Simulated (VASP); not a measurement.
Set up this calculation in VASP 6.6.1, as the native input.

```yaml
Task: relaxation of cell and atoms
Functional: PBE
Potentials_or_basis: VASP PAW PBE potentials, release 64 (Na_pv, Rh_pv)
Cutoff: 600 eV
k_mesh: 22 × 22 × 12
Occupations: gaussian, width 0.1 eV
Spin: no spin polarisation
Dipole_correction: no
Further_INCAR_settings: ALGO = Fast; EDIFF = 1e-07; IBRION = 2; EDIFFG = -0.01; NSW = 100; ISIF = 3
```

The structure of NaRh lies in POSCAR:

```
NaRh
1.0
    1.4090436752     -2.3381002647      0.0000000000
    1.4090436752      2.3381002647      0.0000000000
    0.0000000000      0.0000000000      5.0370035938
Na Rh
1 1
Direct
    0.5000000000      0.5000000000      0.5000000000
    0.0000000000      0.0000000000      0.0000000000
```

One way to write it, as run:

INCAR

```
SYSTEM = NaRh
  ALGO = Fast
  EDIFF = 1E-7
  EDIFFG = -0.01
  ENCUT = 600
  GGA = PE
  IBRION = 2
  ISIF = 3
  ISMEAR = 0
  LASPH = .True.
  LCHARG = .False.
  LREAL = .False.
  LWAVE = .False.
  NELM = 60
  NSW = 100
  PREC = Accurate
  SIGMA = 0.1
```

KPOINTS

```
k-points
0
Gamma
  22 22 12
  0 0 0
```

Potentials or basis: VASP PAW PBE potentials, release 64 (Na_pv, Rh_pv).

Launch:

```console
$ cat potpaw_PBE.64/Na_pv/POTCAR potpaw_PBE.64/Rh_pv/POTCAR > POTCAR
$ mpirun -np 1 vasp_std > vasp.out
```

It gave:

| Item | Value |
| --- | --- |
| Relaxed volume | 16.64 Å³/atom |
| Relaxed cell | a = 2.732 Å, b = 2.732 Å, c = 5.036 Å, α = 90.00°, β = 90.00°, γ = 117.69° |
| Space group after relaxing (to 0.1 Å) | Cmmm (No. 65) |
| Energy gained by relaxing | 0.1 meV/atom |
| Ionic steps | 5 |
| Pressure after relaxing | 0.0 GPa |
| Band gap on the k mesh | zero (bands 11 and 12 overlap by 1.60 eV) |

Run time: 26 min on 1 thread of Oxide Virtual Turin-like Processor (shared host), peak memory 0.62 GiB.
